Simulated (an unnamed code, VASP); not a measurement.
# Two plane-wave programs on ZnO2

Contents of INCAR:

```
SYSTEM = ZnO2
PREC = Accurate
ENCUT = 520
EDIFF = 1E-6
ISMEAR = 0
SIGMA = 0.05
LREAL = .FALSE.
LASPH = .TRUE.
NELM = 60
ALGO = Normal
ISIF = 2
LWAVE = .FALSE.
LCHARG = .TRUE.
LELF = .TRUE.
LVHAR = .TRUE.
NBANDS = 60
```

Contents of KPOINTS:

```
Automatic mesh
0
G
  6 6 6
  0 0 0
```

File POSCAR:

```
ZnO2
1.0
    4.8023117800      0.0000000000      0.0000000000
    0.0000000000      4.8023117800      0.0000000000
    0.0000000000      0.0000000000      4.8023117800
Zn O
4 8
Direct
    0.0000000000      0.5000000000      0.5000000000
    0.5000000000      0.5000000000      0.0000000000
    0.5000000000      0.0000000000      0.5000000000
    0.0000000000      0.0000000000      0.0000000000
    0.4124106084      0.0875893916      0.9124106084
    0.0875893916      0.9124106084      0.4124106084
    0.9124106084      0.4124106084      0.0875893916
    0.5875893916      0.5875893916      0.5875893916
    0.4124106084      0.4124106084      0.4124106084
    0.0875893916      0.5875893916      0.9124106084
    0.9124106084      0.0875893916      0.5875893916
    0.5875893916      0.9124106084      0.0875893916
```

Input for the unnamed code:

```yaml
crystal:
  lattice:
    - [4.8023117974, 0.0, 0.0]
    - [0.0, 4.8023117974, 0.0]
    - [0.0, 0.0, 4.8023117974]
  atoms:
    - { symbol: Zn, position: [0.0, 0.5, 0.5] }
    - { symbol: Zn, position: [0.5, 0.5, 0.0] }
    - { symbol: Zn, position: [0.5, 0.0, 0.5] }
    - { symbol: Zn, position: [0.0, 0.0, 0.0] }
    - { symbol: O, position: [0.4124106094, 0.0875893906, 0.9124106094] }
    - { symbol: O, position: [0.0875893906, 0.9124106094, 0.4124106094] }
    - { symbol: O, position: [0.9124106094, 0.4124106094, 0.0875893906] }
    - { symbol: O, position: [0.5875893906, 0.5875893906, 0.5875893906] }
    - { symbol: O, position: [0.4124106094, 0.4124106094, 0.4124106094] }
    - { symbol: O, position: [0.0875893906, 0.5875893906, 0.9124106094] }
    - { symbol: O, position: [0.9124106094, 0.0875893906, 0.5875893906] }
    - { symbol: O, position: [0.5875893906, 0.9124106094, 0.0875893906] }
basis:
  ecutwfc: 520.0
kpoints:
  mp_grid: { grid: [6, 6, 6] }
hamiltonian:
  xc: lda
  pseudopotentials: { kind: paw, paw: { folder: soft_1 } }
scf:
  occupations: { method: gaussian, width: 0.05 }
output:
  forces: true
  stress: true
  eigenvalues: true
  write_density: true
  write_potential: true
  elf: true
  volumetric_format: npy
```

Alike in both runs: task single point; functional LDA; k mesh 6 × 6 × 6; occupations gaussian, width 0.05 eV; no spin polarisation.

|  | VASP | unnamed code |
| --- | --- | --- |
| version | VASP 6.6.1 | unnamed code |
| potentials or method | VASP PAW LDA potentials, release 64 (Zn, O), cutoff 520 eV | scalar-relativistic, plane waves, PAW |
| valence electrons in the cell | 96 | 96 |

|  | VASP | unnamed code | unnamed code less VASP |
| --- | --- | --- | --- |
| gap on the k mesh at the Fermi level (eV) | 2.32 | 2.34 | +0.018 |
| least direct gap on the mesh (eV) | 2.47 | 2.49 | +0.023 |
| pressure (GPa) | 1.9 | 0.0 | -1.84 |
| rms of the force components (eV/Å) | 0.145 | 0.001 | -0.1448 |

LDA's correlation is that of Perdew and Zunger in VASP and of Perdew and Wang (1992) in the unnamed code. Atom by atom the forces differ by 0.145 eV/Å (rms over components). One of these differences is far larger than is usual between the two programs; its cause wasn't traced.

Run times:

- unnamed code: 6 s of wall time on 4 threads of an Arm Neoverse V1, started by `dft run input.yaml --threads 4 --pin off --max-ram 8192MiB --backend cpu --events-out ev --progress --plain --runs-dir out`.

Each time is that of a single run on a host shared with other jobs, which can slow it. A time includes anything else that the run computed. The unnamed code was a development build.
